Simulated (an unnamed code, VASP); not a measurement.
# C in VASP and in the unnamed code

```
CELL_PARAMETERS angstrom
1.21978 0.70424 3.32455
-1.21978 0.70424 3.32455
0.00000 -1.40849 3.32455
ATOMIC_POSITIONS crystal
C 0.16400 0.16400 0.16400
C 0.83600 0.83600 0.83600
```

Change from the starting cell: volume scaled by 0.98, crystal datasets.

Alike in both runs: task electric field gradients; functional PBEsol; k mesh 17 × 17 × 17; occupations fermi-dirac, width 0.03 eV; no spin polarisation.

|  | VASP | unnamed code |
| --- | --- | --- |
| version | VASP 6.6.1 | unnamed code |
| potentials or method | VASP PAW PBE potentials, release 64 (C), cutoff 520 eV | all-electron PAW with datasets made for the crystal, scalar-relativistic |

|  | VASP | unnamed code | unnamed code less VASP |
| --- | --- | --- | --- |
| pressure (GPa) | 7.9 | 7.1 | -0.76 |
| traceless stress, the component that is largest in VASP (GPa) | -6.81 | -5.97 | +0.846 |
| rms of the force components (eV/Å) | 0.496 | 0.499 | +0.0028 |
| size of Vzz on the site where it differs most (V/Å²) | 33.2 | 27.8 | -5.45 |

VASP's potentials were made for PBE, not for PBEsol. Atom by atom the forces differ by 0.003 eV/Å (rms over components). The unnamed code ran all-electron here, and VASP with PAW potentials.

Time and hardware:

|  | VASP | unnamed code |
| --- | --- | --- |
| wall time | not given | 13 s |
| run on | 1 core | 1 thread |
| processor | AMD EPYC 9R45 (Zen 5) | Intel Xeon 6975P-C (Granite Rapids) |
| launch command | `mpirun -np 1 vasp_std > vasp.out` | `dft run input.yaml --threads 1 --pin off --max-ram 3072MiB --backend cpu --events-out ev --progress --plain --runs-dir out` |

Each run was timed once on a host shared with other jobs, which can slow it. A run may also have computed things that aren't shown. The unnamed code was a development build.
